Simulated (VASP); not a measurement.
# TeW (Fm-3m) in VASP: notebook, part 2 of 2

VASP 6.6.1. Earlier steps stand in the parts before.

### Step 6. Single point, PBE, collinear spin

The input, INCAR:

```
SYSTEM = TeW
PREC     = Accurate       ! precision mode
ENCUT    = 520            ! plane-wave cutoff, eV
EDIFF    = 1E-7           ! SCF threshold, eV
ISMEAR   = 0              ! smearing method
SIGMA    = 0.1            ! smearing width, eV
LREAL    = .False.        ! projectors in reciprocal space
LASPH    = .True.         ! aspherical terms in the spheres
NELM     = 150            ! most SCF steps
ALGO     = Normal         ! electronic algorithm
ISIF     = 2              ! what is computed and relaxed
LWAVE    = .False.        ! write WAVECAR
LCHARG   = .False.        ! write CHGCAR
ISPIN    = 2              ! spin polarisation
MAGMOM   = 1.67 -0.01     ! initial moments
LORBIT   = 11             ! projections on sites
NUPDOWN  = 2.0            ! fixed moment
LMAXMIX  = 4              ! l up to which the mixer works
GGA      = PE             ! functional
NBANDS   = 21             ! bands
```

The input, KPOINTS:

```
regular mesh
0
Gamma
  14 14 14
  0 0 0
```

The input, POSCAR:

```
TeW
1.0
    0.0000000000      2.8320154610      2.8320154610
    2.8320154610      0.0000000000      2.8320154610
    2.8320154610      2.8320154610      0.0000000000
W Te
1 1
Direct
    0.0000000000      0.0000000000      0.0000000000
    0.5000000000      0.5000000000      0.5000000000
```

Potentials or basis: VASP PAW PBE potentials, release 64 (W_sv, Te).

Started as:

```console
cat potpaw_PBE.64/W_sv/POTCAR potpaw_PBE.64/Te/POTCAR > POTCAR
mpirun -np 1 vasp_std > vasp.out
```

OUTCAR:

```text
SYSTEM = TeW
   PREC = Accurate
   ENCUT = 520
   EDIFF = 1E-7
   ISMEAR = 0
   LREAL = .False.
   LASPH = .True.
   NELM = 150
   ISIF = 2
   ISPIN = 2
   LORBIT = 11
   NUPDOWN = 2.0
   GGA = PE

 ion  position               nearest neighbor table
   1  0.000  0.000  0.000-   2 2.83   2 2.83   2 2.83   2 2.83   2 2.83   2 2.83
   2  0.500  0.500  0.500-   1 2.83   1 2.83   1 2.83   1 2.83   1 2.83   1 2.83

  LATTYP: Found a face centered cubic cell.
 ALAT       =     5.6640309220

  Lattice vectors:

 A1 = (   0.0000000000,   2.8320154610,   2.8320154610)
 A2 = (   2.8320154610,   0.0000000000,   2.8320154610)
 A3 = (   2.8320154610,   2.8320154610,   0.0000000000)

Analysis of symmetry for initial positions (statically):
=====================================================================
 Subroutine PRICEL returns:
 Original cell was already a primitive cell.

 Routine SETGRP: Setting up the symmetry group for a
 face centered cubic supercell.

 Subroutine GETGRP returns: Found 48 space group operations
 (whereof 48 operations were pure point group operations)
 out of a pool of 48 trial point group operations.

The static configuration has the point symmetry O_h .

Analysis of symmetry for dynamics (positions and initial velocities):
=====================================================================
 Subroutine PRICEL returns:
 Original cell was already a primitive cell.

 Routine SETGRP: Setting up the symmetry group for a
 face centered cubic supercell.

 Subroutine GETGRP returns: Found 48 space group operations
 (whereof 48 operations were pure point group operations)
 out of a pool of 48 trial point group operations.

The dynamic configuration has the point symmetry O_h .

Analysis of structural, dynamic, and magnetic symmetry:
=====================================================================
 Subroutine PRICEL returns:
 Original cell was already a primitive cell.

 Routine SETGRP: Setting up the symmetry group for a
 face centered cubic supercell.

 Subroutine GETGRP returns: Found 48 space group operations
 (whereof 48 operations were pure point group operations)
 out of a pool of 48 trial point group operations.

The overall configuration has the point symmetry O_h .

 Subroutine INISYM returns: Found 48 space group operations
 (whereof 48 operations are pure point group operations),
 and found     1 'primitive' translations

----------------------------------------------------------------------------------------

                                     Primitive cell

  volume of cell :      45.4273

  direct lattice vectors                    reciprocal lattice vectors
     0.000000000  2.832015461  2.832015461    -0.176552708  0.176552708  0.176552708
     2.832015461  0.000000000  2.832015461     0.176552708 -0.176552708  0.176552708
     2.832015461  2.832015461  0.000000000     0.176552708  0.176552708 -0.176552708

  length of vectors
     4.005074674  4.005074674  4.005074674     0.305798261  0.305798261  0.305798261

  position of ions in fractional coordinates (direct lattice)
     0.000000000  0.000000000  0.000000000
     0.500000000  0.500000000  0.500000000

  ion indices of the primitive-cell ions
   primitive index   ion index
[... 61 lines left out ...]
   ions per type =               1   1
   NGX,Y,Z   is equivalent  to a cutoff of  12.45, 12.45, 12.45 a.u.
   NGXF,Y,Z  is equivalent  to a cutoff of  24.91, 24.91, 24.91 a.u.
 SYSTEM =  TeW
   PREC   = accura    normal or accurate (medium, high low for compatibility)
   ISTART =      0    job   : 0-new  1-cont  2-samecut
   ICHARG =      2    charge: 1-file 2-atom 10-const
   ISPIN  =      2    spin polarized calculation?
   LNONCOLLINEAR =      F non collinear calculations
   LSORBIT =      F    spin-orbit coupling
   LASPH  =      T    aspherical Exc in radial PAW
   ENCUT  =  520.0 eV  38.22 Ry    6.18 a.u.   7.45  7.45  7.45*2*pi/ulx,y,z
   NELM   =    150;   NELMIN=  2; NELMDL= -5     # of ELM steps
   EDIFF  = 0.1E-06   stopping-criterion for ELM
   LREAL  =      F    real-space projection
   EDIFFG = 0.1E-05   stopping-criterion for IOM
   NSW    =      0    number of steps for IOM
   IBRION =     -1    ionic relax: 0-MD 1-quasi-New 2-CG
   NFREE  =      0    steps in history (QN), initial steepest desc. (CG)
   ISIF   =      2    stress and relaxation
   ISYM   =      2    0-nonsym 1-usesym 2-fastsym
   POTIM  = 0.5000    time-step for ionic-motion
   TEBEG  =    0.0;   TEEND  =   0.0 temperature during run
   PSTRESS=    0.0 pullay stress
   NELECT =      20.0000    total number of electrons
   NUPDOWN=       2.0000    fix difference up-down
   EMIN   =  10.00;   EMAX   =-10.00  energy-range for DOS
   EFERMI =   0.00;   METHOD = LEGACY
   ISMEAR =     0;   SIGMA  =   0.10  broadening in eV -4-tet -1-fermi 0-gaus
   EFERMI_NEDOS =   21; number of points for ismear=-14 and -15
   IALGO  =     38    algorithm
   IMIX   =      4    mixing-type and parameters
     AMIX     =   0.40;   BMIX     =  1.00
     AMIX_MAG =   1.60;   BMIX_MAG =  1.00
  volume/ion in A,a.u.               =      22.71       153.28
  Fermi-wavevector in a.u.,A,eV,Ry     =   1.245411  2.353485 21.103282  1.551047
  Thomas-Fermi vector in A             =   2.379634
   LORBIT       =     11    0 simple, 1 ext, 2 COOP (PROOUT), +10 PAW based schemes
   GGA     = PE    functional components
   LHFCALC =     F    Hartree Fock is set to
   AEXX    =    0.0000 exact exchange contribution
   IVDW    =     0    specifies the selected vdW correction
   LEPSILON=     F    determine dielectric tensor
   LRPA    =     F    only Hartree local field effects (RPA)
 spin polarized calculation
 Gauss-broadening in eV      SIGMA  =   0.10
  energy-cutoff  :      520.00
  volume of cell :       45.43
 maximum number of plane-waves:      1243
 NGX is ok and might be reduce to    30

 number of electron      19.9999998 magnetization       2.0000273

 Free energy of the ion-electron system (eV)
  ---------------------------------------------------
  ext. energy  EPLUGINS =         0.00000000
  ---------------------------------------------------
  free energy    TOTEN  =       -13.20534352 eV

  energy without entropy =      -13.19491935  energy(sigma->0) =      -13.20013143

 E-fermi :   9.4504     XC(G=0): -11.2194

 val. band max:        9.4401305371   @ k =  -0.2143   0.3571   0.1429
 cond. band min:       9.3624593820   @ k =   0.3571   0.2857   0.0714
 fundamental gap:     -0.0776711551
 Fermi energy:         9.3423277142

 spin component 1

 k-point     1 :       0.0000    0.0000    0.0000
  band No.  band energies     occupation
      1     -65.0881      1.00000
      2     -29.4453      1.00000
      3     -29.4453      1.00000
      4     -29.4453      1.00000
      5      -4.6716      1.00000
      6       7.3741      1.00000
[... 565 lines left out ...]
     20      22.1769      0.00000
     21      22.9725      0.00000

 [... further k-points ...]

 spin component 2

 k-point     1 :       0.0000    0.0000    0.0000
  band No.  band energies     occupation
      1     -64.3755      1.00000
      2     -28.4784      1.00000
      3     -28.4784      1.00000
      4     -28.4784      1.00000
      5      -4.5261      1.00000
      6       8.0618      1.00000
[... 565 lines left out ...]
     20      22.6134      0.00000
     21      23.3694      0.00000

 [... further k-points ...]
[... 5 lines left out ...]
  --------------------------------------------------------------------------------------
  -------------------------------------------------------------------------------------
  Total       -0.3012134     -0.3012134     -0.3012134      0.0000000      0.0000000     -0.0000000
  in kB      -10.6235082    -10.6235082    -10.6235082      0.0000000      0.0000000     -0.0000000
  external PRESSURE =     -10.6235082 kB  Pullay stress =       0.0000000 kB

 VOLUME and BASIS-vectors are now :
 -----------------------------------------------------------------------------
  energy-cutoff  :      520.00
  volume of cell :       45.43
      direct lattice vectors                 reciprocal lattice vectors
     0.000000000  2.832015461  2.832015461    -0.176552708  0.176552708  0.176552708
     2.832015461  0.000000000  2.832015461     0.176552708 -0.176552708  0.176552708
     2.832015461  2.832015461  0.000000000     0.176552708  0.176552708 -0.176552708

 POSITION                                       TOTAL-FORCE (eV/Angst)
 -----------------------------------------------------------------------------------
      0.00000      0.00000      0.00000        -0.000000      0.000000      0.000000
      2.83202      2.83202      2.83202         0.000000     -0.000000     -0.000000
 -----------------------------------------------------------------------------------
    total drift:                               -0.000000      0.000000      0.000000

  FREE ENERGIE OF THE ION-ELECTRON SYSTEM (eV)
  ---------------------------------------------------
  free  energy   TOTEN  =       -13.2053435202 eV

  energy  without entropy=      -13.1949193464  energy(sigma->0) =      -13.20013143

 total charge

# of ion       s       p       d       tot
------------------------------------------
    1        2.334   6.107   3.452  11.893
    2        1.330   1.980   0.123   3.433
--------------------------------------------------
tot          3.664   8.087   3.575  15.326

 magnetization (x)

# of ion       s       p       d       tot
------------------------------------------
    1        0.105   0.013   1.492   1.611
    2        0.004  -0.066   0.029  -0.033
--------------------------------------------------
tot          0.109  -0.053   1.521   1.577
```

Run time: 3.3 min. Hardware: 1 thread of Intel Xeon 8481C, shared host; peak memory 0.3 GiB.

Results:

```
Free energy                                           : -13.2053 eV
Pressure                                              : -1.1 GPa
Net moment                                            : 2.00 μB per cell
Site moments                                          : W +1.61; Te -0.03 μB
Valence electrons inside the program's atomic spheres : W 11.89; Te 3.43
```

Caveat: spin-orbit coupling is left out, which moves the levels of the heavy elements; the total moment is fixed, so each spin has its own Fermi level and the state may be an excited one.

### Step 7. Summary

```csv
fixed moment (μB),pressure (GPa),moment (μB)
1.0,-3.4,1.00
1.25,-3.0,1.25
1.5,-2.5,1.50
1.75,-1.9,1.75
2.0,-1.1,2.00
```

Alike in all rows: task single point; level PBE; potentials or basis VASP PAW PBE potentials, release 64 (W_sv, Te); spin collinear; cell as given; k mesh 14 × 14 × 14; cutoff (eV) 520; smearing gaussian 0.1 eV.

Caveats: spin-orbit coupling is left out, which moves the levels of the heavy elements; the total moment is fixed, so each spin has its own Fermi level and the state may be an excited one; the cell stands under tension (at least some runs).

Total energies depend on the potentials used, so only differences within one code and one set of settings carry meaning.
